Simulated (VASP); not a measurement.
A run of VASP 6.6.1 is set up as follows.

The input INCAR:

```
  ALGO = Normal
  EDIFF = 1E-6
  ENCUT = 500
  GGA = PS
  GGA_COMPAT = False
  ISIF = 2
  ISMEAR = -1
  LASPH = True
  LCHARG = True
  LELF = True
  LREAL = False
  LVHAR = True
  LWAVE = False
  NBANDS = 22
  NELM = 120
  PREC = Accurate
  SIGMA = 0.1
```

File KPOINTS:

```
k-points
0
Gamma
  6 6 6
```

POSCAR

```
Pd
1.0
    3.9785712500      0.0000000000      0.0000000000
    0.0000000000      3.9785712500      0.0000000000
    0.0000000000      0.0000000000      3.9785712500
Pd
3
Direct
    0.5000000000      0.5000000000      0.0000000000
    0.5000000000      0.0000000000      0.5000000000
    0.0000000000      0.5000000000      0.5000000000
```

Potentials or basis: VASP PAW PBE potentials, release 64 (Pd).

Command:

```bash
$ cat potpaw_PBE.64/Pd/POTCAR > POTCAR
$ mpirun -np 1 vasp_std > vasp.out
```

(1) Predict the band gap on the k mesh.

(2) What does it give for the pressure?

Results:

(1) zero (bands 15 and 16 overlap by 0.82 eV).

(2) -17.7 GPa.

Caveat: the cell stands under tension; the PAW data sets were made with another functional, which shifts forces and pressure a little.

Time and hardware: the PBEsol single point behind this (3 atoms in its input) needed 41 s (wall time) on one MPI rank of Intel Xeon 8259CL. The host was shared with other jobs, which can slow a run.
